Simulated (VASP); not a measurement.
# Te2Pt in VASP: further runs

Te2Pt is run at these levels: PBE+D3(BJ); tasks: single point.

Program: VASP 6.6.1. These are calculated values, not measurements. Logs are shortened: lines on timing, memory, paths and dates and some standing lists are left out, and cuts for length are marked.

### 1 The cell of the first run

The cell holds a slab with vacuum, 3 atoms: a = 3.815 Å, b = 3.815 Å, c = 31.438 Å, α = 90.00°, β = 90.00°, γ = 120.00°.

### 2 Single point, PBE+D3(BJ)

INCAR

```
SYSTEM = Te2Pt
PREC = Accurate ; ENCUT = 400
EDIFF = 1E-6 ; ISMEAR = 0
SIGMA = 0.02 ; LREAL = .FALSE.
LASPH = .TRUE. ; NELM = 120
ALGO = Normal ; ISIF = 2
LWAVE = .FALSE. ; LCHARG = .FALSE.
LDIPOL = .TRUE. ; IDIPOL = 3
DIPOL = 0.5 0.5 0.500 ; GGA = PE
IVDW = 12 ; NBANDS = 18
GGA_COMPAT = .FALSE. ; NELMDL = -8
```

KPOINTS

```
regular mesh
0
G
  9 9 1
  0 0 0
```

POSCAR

```
Te2Pt
1.0
    3.8150000000      0.0000000000      0.0000000000
   -1.9075000000      3.3038869154      0.0000000000
    0.0000000000      0.0000000000     31.4383923286
Te Pt
2 1
Direct
    0.6666666667      0.3333333333      0.4544187888
    0.3333333333      0.6666666667      0.5455812112
    0.0000000000      0.0000000000      0.5000000000
```

Potentials or basis: VASP PAW PBE potentials, release 64 (Te, Pt).

On the command line:

```
$ cat potpaw_PBE.64/Te/POTCAR potpaw_PBE.64/Pt/POTCAR > POTCAR
$ mpirun -np 1 vasp_std > vasp.out
```

OUTCAR:

```text
SYSTEM = Te2Pt
   PREC = Accurate
   ENCUT = 400
   EDIFF = 1E-6
   ISMEAR = 0
   LREAL = .FALSE.
   LASPH = .TRUE.
   NELM = 120
   ISIF = 2
   GGA = PE
   IVDW = 12
   NELMDL = -8
 IVDW          = 12

 ion  position               nearest neighbor table
   1  0.667  0.333  0.454-   3 2.63   3 2.63   3 2.63   2 3.61   2 3.61   2 3.61
   2  0.333  0.667  0.546-   3 2.63   3 2.63   3 2.63   1 3.61   1 3.61   1 3.61
   3  0.000  0.000  0.500-   1 2.63   2 2.63   2 2.63   1 2.63   1 2.63   2 2.63

  LATTYP: Found a hexagonal cell.
 ALAT       =     3.8150000000
 C/A-ratio  =     8.2407319341

  Lattice vectors:

 A1 = (   3.8150000000,   0.0000000000,   0.0000000000)
 A2 = (  -1.9075000000,   3.3038869154,   0.0000000000)
 A3 = (   0.0000000000,   0.0000000000,  31.4383923286)

Analysis of symmetry for initial positions (statically):
=====================================================================
 Subroutine PRICEL returns:
 Original cell was already a primitive cell.

 Routine SETGRP: Setting up the symmetry group for a
 hexagonal supercell.

 Subroutine GETGRP returns: Found 12 space group operations
 (whereof 12 operations were pure point group operations)
 out of a pool of 24 trial point group operations.

The static configuration has the point symmetry D_3d.

Analysis of symmetry for dynamics (positions and initial velocities):
=====================================================================
 Subroutine PRICEL returns:
 Original cell was already a primitive cell.

 Routine SETGRP: Setting up the symmetry group for a
 hexagonal supercell.

 Subroutine GETGRP returns: Found 12 space group operations
 (whereof 12 operations were pure point group operations)
 out of a pool of 24 trial point group operations.

The dynamic configuration has the point symmetry D_3d.

 Subroutine INISYM returns: Found 12 space group operations
 (whereof 12 operations are pure point group operations),
 and found     1 'primitive' translations

----------------------------------------------------------------------------------------

                                     Primitive cell

  volume of cell :     396.2598

  direct lattice vectors                    reciprocal lattice vectors
     3.815000000  0.000000000  0.000000000     0.262123198  0.151336899  0.000000000
    -1.907500000  3.303886915  0.000000000     0.000000000  0.302673798  0.000000000
     0.000000000  0.000000000 31.438392329     0.000000000  0.000000000  0.031808242

  length of vectors
     3.815000000  3.815000000 31.438392329     0.302673798  0.302673798  0.031808242

  position of ions in fractional coordinates (direct lattice)
     0.666666667  0.333333333  0.454418789
     0.333333333  0.666666667  0.545581211
     0.000000000  0.000000000  0.500000000

  ion indices of the primitive-cell ions
   primitive index   ion index
                 1           1
                 2           2
                 3           3

----------------------------------------------------------------------------------------

 KPOINTS: regular mesh

Automatic generation of k-mesh.
 Grid dimensions read from file:
 generate k-points for:    9    9    1

 Generating k-lattice:

  Cartesian coordinates                     Fractional coordinates (reciprocal lattice)
     0.029124800  0.016815211  0.000000000     0.111111111  0.000000000  0.000000000
     0.000000000  0.033630422  0.000000000     0.000000000  0.111111111  0.000000000
     0.000000000  0.000000000  0.031808242     0.000000000  0.000000000  1.000000000

  Length of vectors
     0.033630422  0.033630422  0.031808242

  Shift w.r.t. Gamma in fractional coordinates (k-lattice)
     0.000000000  0.000000000  0.000000000

 Subroutine IBZKPT returns following result:
 ===========================================

 Found     12 irreducible k-points:

 Following reciprocal coordinates:
            Coordinates               Weight
  0.000000  0.000000  0.000000      1.000000
  0.111111  0.000000  0.000000      6.000000
  0.222222 -0.000000  0.000000      6.000000
  0.333333  0.000000  0.000000      6.000000
  0.444444 -0.000000  0.000000      6.000000
  0.111111  0.111111  0.000000      6.000000
  0.222222  0.111111  0.000000     12.000000
  0.333333  0.111111  0.000000     12.000000
  0.444444  0.111111  0.000000      6.000000
  0.222222  0.222222  0.000000      6.000000
  0.333333  0.222222  0.000000     12.000000
  0.333333  0.333333  0.000000      2.000000
   k-points           NKPTS =     12   k-points in BZ     NKDIM =     12   number of bands    NBANDS=     18
   number of dos      NEDOS =    301   number of ions     NIONS =      3
   total plane-waves  NPLWV = 164640
   dimension x,y,z NGX =    28 NGY =   28 NGZ =  210
   dimension x,y,z NGXF=    56 NGYF=   56 NGZF=  420
   ions per type =               2   1
   NGX,Y,Z   is equivalent  to a cutoff of  12.20, 12.20, 11.10 a.u.
   NGXF,Y,Z  is equivalent  to a cutoff of  24.40, 24.40, 22.21 a.u.
 SYSTEM =  Te2Pt
   PREC   = accura    normal or accurate (medium, high low for compatibility)
   ISTART =      0    job   : 0-new  1-cont  2-samecut
   ICHARG =      2    charge: 1-file 2-atom 10-const
   ISPIN  =      1    spin polarized calculation?
   LNONCOLLINEAR =      F non collinear calculations
   LSORBIT =      F    spin-orbit coupling
   LASPH  =      T    aspherical Exc in radial PAW
   ENCUT  =  400.0 eV  29.40 Ry    5.42 a.u.   6.22  6.22 51.27*2*pi/ulx,y,z
   NELM   =    120;   NELMIN=  2; NELMDL= -8     # of ELM steps
   EDIFF  = 0.1E-05   stopping-criterion for ELM
   LREAL  =      F    real-space projection
   EDIFFG = 0.1E-04   stopping-criterion for IOM
   NSW    =      0    number of steps for IOM
   IBRION =     -1    ionic relax: 0-MD 1-quasi-New 2-CG
   NFREE  =      0    steps in history (QN), initial steepest desc. (CG)
   ISIF   =      2    stress and relaxation
   ISYM   =      2    0-nonsym 1-usesym 2-fastsym
   POTIM  = 0.5000    time-step for ionic-motion
   TEBEG  =    0.0;   TEEND  =   0.0 temperature during run
   PSTRESS=    0.0 pullay stress
   NELECT =      22.0000    total number of electrons
   NUPDOWN=      -1.0000    fix difference up-down
   EMIN   =  10.00;   EMAX   =-10.00  energy-range for DOS
   EFERMI =   0.00;   METHOD = LEGACY
   ISMEAR =     0;   SIGMA  =   0.02  broadening in eV -4-tet -1-fermi 0-gaus
   EFERMI_NEDOS =   21; number of points for ismear=-14 and -15
   IALGO  =     38    algorithm
   IMIX   =      4    mixing-type and parameters
     AMIX     =   0.40;   BMIX     =  1.00
     AMIX_MAG =   1.60;   BMIX_MAG =  1.00
  volume/ion in A,a.u.               =     132.09       891.36
  Fermi-wavevector in a.u.,A,eV,Ry     =   0.624533  1.180197  5.306844  0.390042
  Thomas-Fermi vector in A             =   1.685124
   LORBIT       =      0    0 simple, 1 ext, 2 COOP (PROOUT), +10 PAW based schemes
   GGA     = PE    functional components
   LHFCALC =     F    Hartree Fock is set to
   AEXX    =    0.0000 exact exchange contribution
   IVDW    =    12    specifies the selected vdW correction
   LEPSILON=     F    determine dielectric tensor
   LRPA    =     F    only Hartree local field effects (RPA)
 non-spin polarized calculation
 Gauss-broadening in eV      SIGMA  =   0.02
  energy-cutoff  :      400.00
  volume of cell :      396.26
 maximum number of plane-waves:      7243
 NGX is ok and might be reduce to    28

 number of electron      22.0000004 magnetization

 dipolmoment           0.000000      0.000000     -0.000000 electrons x Angstroem

 Free energy of the ion-electron system (eV)
  ---------------------------------------------------
  ext. energy  EPLUGINS =         0.00000000
  ---------------------------------------------------
  free energy    TOTEN  =       -13.22820191 eV

  energy without entropy =      -13.22820191  energy(sigma->0) =      -13.22820191

 E-fermi :  -1.8091     XC(G=0):  -2.3724

 val. band max:       -1.9271544051   @ k =   0.0000   0.0000   0.0000
 cond. band min:      -1.6340882730   @ k =   0.2222   0.2222   0.0000
 fundamental gap:      0.2930661320
 Fermi energy:        -1.8090624787

 k-point     1 :       0.0000    0.0000    0.0000
  band No.  band energies     occupation
      1     -15.6885      2.00000
      2     -13.5988      2.00000
      3      -7.9968      2.00000
      4      -7.6796      2.00000
      5      -7.6796      2.00000
      6      -5.9717      2.00000
[... 10 lines left out ...]
     17       2.4395      0.00000
     18       2.8338      0.00000

 k-point     2 :       0.1111    0.0000    0.0000
  band No.  band energies     occupation
      1     -15.5307      2.00000
      2     -13.5748      2.00000
      3      -7.8617      2.00000
      4      -7.7458      2.00000
      5      -7.6121      2.00000
      6      -6.1031      2.00000
[... 10 lines left out ...]
     17       2.8183      0.00000
     18       3.0969      0.00000

 k-point     3 :       0.2222   -0.0000    0.0000
  band No.  band energies     occupation
      1     -15.0823      2.00000
      2     -13.5192      2.00000
      3      -7.8690      2.00000
      4      -7.4655      2.00000
      5      -7.4569      2.00000
      6      -6.6382      2.00000
[... 10 lines left out ...]
     17       3.1356      0.00000
     18       3.3709      0.00000

 k-point     4 :       0.3333    0.0000    0.0000
  band No.  band energies     occupation
      1     -14.4399      2.00000
      2     -13.4704      2.00000
      3      -8.1468      2.00000
      4      -7.3849      2.00000
      5      -7.3832      2.00000
      6      -6.8616      2.00000
[... 123 lines left out ...]
      4      -7.7534      2.00000
      5      -7.0350      2.00000
      6      -6.6821      2.00000
[... 10 lines left out ...]
     17       4.4725      0.00000
     18       4.4921      0.00000

 k-point    11 :       0.3333    0.2222    0.0000
  band No.  band energies     occupation
      1     -13.6239      2.00000
      2     -13.4427      2.00000
      3      -8.5136      2.00000
      4      -7.7243      2.00000
      5      -7.2343      2.00000
      6      -6.3936      2.00000
[... 10 lines left out ...]
     17       4.9076      0.00000
     18       5.3374      0.00000

 k-point    12 :       0.3333    0.3333    0.0000
  band No.  band energies     occupation
      1     -13.4401      2.00000
      2     -13.4401      2.00000
      3      -8.2783      2.00000
      4      -7.7844      2.00000
      5      -7.7844      2.00000
      6      -6.2349      2.00000
[... 10 lines left out ...]
     17       4.9268      0.00000
     18       5.8816      0.00000

------------------------ aborting loop because EDIFF is reached ----------------------------------------

 vacuum level on the upper side and lower side of the slab       (xc-potential included)        -0.083        -0.083

 Edisp (eV)   -1.12218

 E8    (eV) :    -0.5472

  FORCE on cell =-STRESS in cart. coord.  units (eV):
  Direction    XX          YY          ZZ          XY          YZ          ZX
  --------------------------------------------------------------------------------------
  -------------------------------------------------------------------------------------
  Total       4.62761     4.62761     2.15679     0.00000    -0.00000     0.00000
  in kB      18.71059    18.71059     8.72044     0.00000    -0.00000     0.00000
  external pressure =       15.38 kB  Pullay stress =        0.00 kB

 VOLUME and BASIS-vectors are now :
 -----------------------------------------------------------------------------
  energy-cutoff  :      400.00
  volume of cell :      396.26
      direct lattice vectors                 reciprocal lattice vectors
     3.815000000  0.000000000  0.000000000     0.262123198  0.151336899  0.000000000
    -1.907500000  3.303886915  0.000000000     0.000000000  0.302673798  0.000000000
     0.000000000  0.000000000 31.438392329     0.000000000  0.000000000  0.031808242

 POSITION                                       TOTAL-FORCE (eV/Angst)
 -----------------------------------------------------------------------------------
      1.90750      1.10130     14.28620         0.000000      0.000000     -0.760110
     -0.00000      2.20259     17.15220        -0.000000     -0.000000      0.760110
      0.00000      0.00000     15.71920        -0.000000      0.000000      0.000000
 -----------------------------------------------------------------------------------
    total drift:                               -0.000000     -0.000000      0.000000

  FREE ENERGIE OF THE ION-ELECTRON SYSTEM (eV)
  ---------------------------------------------------
  free  energy   TOTEN  =       -14.3503783539 eV

  energy  without entropy=      -14.3503783539  energy(sigma->0) =      -14.35037835

 vacuum level on the upper side and lower side of the slab         2.394         2.394
```

Run time: 2.5 min. Hardware: 1 thread of Intel Xeon 8481C, shared host; peak memory 0.44 GiB.

What came out:

```
Free energy                : -14.3504 eV
Largest force              : 0.760 eV/Å
Band gap on the k mesh     : 0.29 eV (least direct gap 1.15 eV)
Dispersion energy per atom : -0.374 eV
```

Forces in eV/Å, atoms in the order of the input:
```
Te   0.000  0.000 -0.760
Te   0.000  0.000  0.760
Pt   0.000  0.000  0.000
```

Caveat: spin-orbit coupling is left out, which moves the levels of the heavy elements.

### 3 Single point, PBE+D3(BJ)

This run uses another cell than the first one.

INCAR

```
PREC     = Accurate       # precision mode
ENCUT    = 400            # plane-wave cutoff, eV
EDIFF    = 1E-6           # SCF threshold, eV
ISMEAR   = 0              # smearing method
SIGMA    = 0.02           # smearing width, eV
LREAL    = F              # projectors in reciprocal space
LASPH    = T              # aspherical terms in the spheres
NELM     = 120            # most SCF steps
ALGO     = Normal         # electronic algorithm
ISIF     = 2              # what is computed and relaxed
LWAVE    = F              # write WAVECAR
LCHARG   = F              # write CHGCAR
LDIPOL   = T            
IDIPOL   = 3            
DIPOL    = 0.5 0.5 0.500
GGA      = PE             # functional
IVDW     = 12             # dispersion correction
NBANDS   = 18             # bands
GGA_COMPAT= F            
NELMDL   = -8
```

KPOINTS

```
regular mesh
0
Gamma
  9 9 1
```

POSCAR

```
Te2Pt
1.0
    4.0800000000      0.0000000000      0.0000000000
   -2.0400000000      3.5333836474      0.0000000000
    0.0000000000      0.0000000000     31.4383923286
Te Pt
2 1
Direct
    0.6666666667      0.3333333333      0.4559773927
    0.3333333333      0.6666666667      0.5440226073
    0.0000000000      0.0000000000      0.5000000000
```

Potentials or basis: VASP PAW PBE potentials, release 64 (Te, Pt).

On the command line:

```
$ cat potpaw_PBE.64/Te/POTCAR potpaw_PBE.64/Pt/POTCAR > POTCAR
$ mpirun -np 1 vasp_std > vasp.out
```

Run time: 3 min. Hardware: 1 thread of Intel Xeon 8481C, shared host; peak memory 0.44 GiB.

Results (log left out):

- Free energy: -14.4498 eV
- Largest force: 0.321 eV/Å
- Band gap on the k mesh: 0.77 eV (least direct gap 0.94 eV)
- Dispersion energy per atom: -0.328 eV

Forces in eV/Å, atoms in the order of the input:
```
Te   0.000  0.000  0.321
Te   0.000  0.000 -0.321
Pt   0.000  0.000  0.000
```

Levels at points of the mesh, in eV from the valence-band top:
```tsv
k point	band 8	band 9	band 10	band 11	band 12	band 13	band 14	band 15
(0.00, 0.00, 0.00)	-1.74	-0.51	0.00	0.00	2.27	2.27	3.81	4.14
```

Caveat: spin-orbit coupling is left out, which moves the levels of the heavy elements.

### 4 Single point, PBE+D3(BJ)

This run uses another cell than the first one.

INCAR

```
  PREC = Accurate
  ENCUT = 400
  EDIFF = 1E-6
  ISMEAR = 0
  SIGMA = 0.02
  LREAL = False
  LASPH = True
  NELM = 120
  ALGO = Normal
  ISIF = 2
  LWAVE = False
  LCHARG = False
  LDIPOL = True
  IDIPOL = 3
  DIPOL = 0.5 0.5 0.500
  GGA = PE
  IVDW = 12
  NBANDS = 18
  GGA_COMPAT = False
  NELMDL = -8
```

KPOINTS is that of step 3.

POSCAR

```
Te2Pt
1.0
    3.8680000000      0.0000000000      0.0000000000
   -1.9340000000      3.3497862618      0.0000000000
    0.0000000000      0.0000000000     31.4383923286
Te Pt
2 1
Direct
    0.6666666667      0.3333333333      0.4575359966
    0.3333333333      0.6666666667      0.5424640034
    0.0000000000      0.0000000000      0.5000000000
```

On the command line:

```
$ cat potpaw_PBE.64/Te/POTCAR potpaw_PBE.64/Pt/POTCAR > POTCAR
$ mpirun -np 1 vasp_std > vasp.out
```

Wall time 2.9 min (1 thread of Intel Xeon (Emerald Rapids), shared host); peak memory 0.43 GiB.

The run converged. Its results:

- Free energy: -14.2559 eV
- Largest force: 1.679 eV/Å
- Band gap on the k mesh: 0.73 eV (least direct gap 1.19 eV)
- Dispersion energy per atom: -0.370 eV

Forces in eV/Å, atoms in the order of the input:
```
Te   0.000  0.000 -1.679
Te   0.000  0.000  1.679
Pt   0.000  0.000  0.000
```

Levels at points of the mesh, in eV from the valence-band top:
| k point | band 8 | band 9 | band 10 | band 11 | band 12 | band 13 | band 14 | band 15 |
| --- | --- | --- | --- | --- | --- | --- | --- | --- |
| (0.00, 0.00, 0.00) | -2.13 | -0.86 | 0.00 | 0.00 | 2.71 | 2.71 | 3.77 | 3.83 |

Caveat: spin-orbit coupling is left out, which moves the levels of the heavy elements.

[end of part 1 of 2]
